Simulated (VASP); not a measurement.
Sb: single point with r2SCAN

System: Sb, a slab with vacuum.

```
Sb
1.0
     4.12337    0.00000    0.00000
    -2.06168    3.57094    0.00000
     0.00000    0.00000   23.26640
Sb
2
Direct
  0.33333 0.66667 0.53510
  0.00000 0.00000 0.46490
```

```yaml
Program: VASP 6.6.1
Task: single point
Functional: r2SCAN
Potentials_or_basis: VASP PAW PBE potentials, release 64 (Sb)
Cutoff: 440 eV
k_mesh: 9 × 9 × 1
Occupations: gaussian, width 0.02 eV
Spin: no spin polarisation
```

```
Largest force          : 0.164 eV/Å
Band gap on the k mesh : 1.57 eV (least direct gap 1.95 eV)
```

Forces in eV/Å, atoms in the order of the input:
```
Sb   0.000  0.000 -0.164
Sb   0.000  0.000  0.164
```

Levels at points of the mesh, in eV from the valence-band top:
| k point | band 2 | band 3 | band 4 | band 5 | band 6 | band 7 | band 8 | band 9 |
| --- | --- | --- | --- | --- | --- | --- | --- | --- |
| (0.00, 0.00, 0.00) | -6.37 | -0.51 | 0.00 | 0.00 | 1.95 | 3.00 | 3.00 | 4.99 |

Run time: 3.7 min on 1 thread of Intel(R) Xeon(R) Processor (Emerald Rapids), on a shared host, peak memory 0.39 GiB.

Caveat: the PAW data sets were made with another functional, which shifts forces and pressure a little; spin-orbit coupling is left out, which moves the levels of the heavy elements.
